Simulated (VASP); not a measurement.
Fe: single point with PBE

The system is Fe.

```
Fe
1.0
     2.46041    0.00000    0.00000
    -1.23021    2.13078    0.00000
     0.00000    0.00000    3.89068
Fe
2
Direct
  0.33333 0.66667 0.25000
  0.66667 0.33333 0.75000
```

- Program: VASP 6.6.1
- Task: single point
- Functional: PBE
- Potentials or basis: VASP PAW PBE potentials, release 64 (Fe)
- Cutoff: 520 eV
- k mesh: 18 × 18 × 12
- Occupations: gaussian, width 0.1 eV
- Spin: no spin polarisation
- Dipole correction: no
- Further INCAR settings: ALGO = Normal; EDIFF = 1e-06; NBANDS = 15

```yaml
Pressure: -0.7 GPa
Band_gap_on_the_k_mesh: zero (band 8 reaches 7.80 eV, above the bottom of band 9 at 5.89 eV)
```

Stress tensor (GPa, compression positive):
```
-0.62  0.00  0.00
 0.00 -0.62  0.00
 0.00  0.00 -0.75
```

Levels at points of the mesh, in eV from the Fermi level:
| k point | band 6 | band 7 | band 8 | band 9 | band 10 | band 11 |
| --- | --- | --- | --- | --- | --- | --- |
| (0.00, 0.00, 0.00) | -1.17 | -1.17 | -0.83 | -0.83 | 0.55 | 0.72 |
| (0.50, 0.00, 0.00) | -1.51 | -1.05 | 0.82 | 1.05 | 1.08 | 2.69 |
| (0.00, 0.00, 0.50) | -1.75 | -1.75 | -1.75 | 0.33 | 0.33 | 0.33 |
| (0.50, 0.00, 0.50) | -0.64 | 0.12 | 0.12 | 0.96 | 0.96 | 2.49 |

Wall time 75 s on 1 thread of Intel(R) Xeon(R) Platinum 8259CL CPU @ 2.50GHz (Skylake/Cascade Lake), on a shared host, peak memory 0.18 GiB.

Caveat: the run has no spin polarisation. Spin polarisation is off, so any magnetic state and its effect on volume and gap are missing.
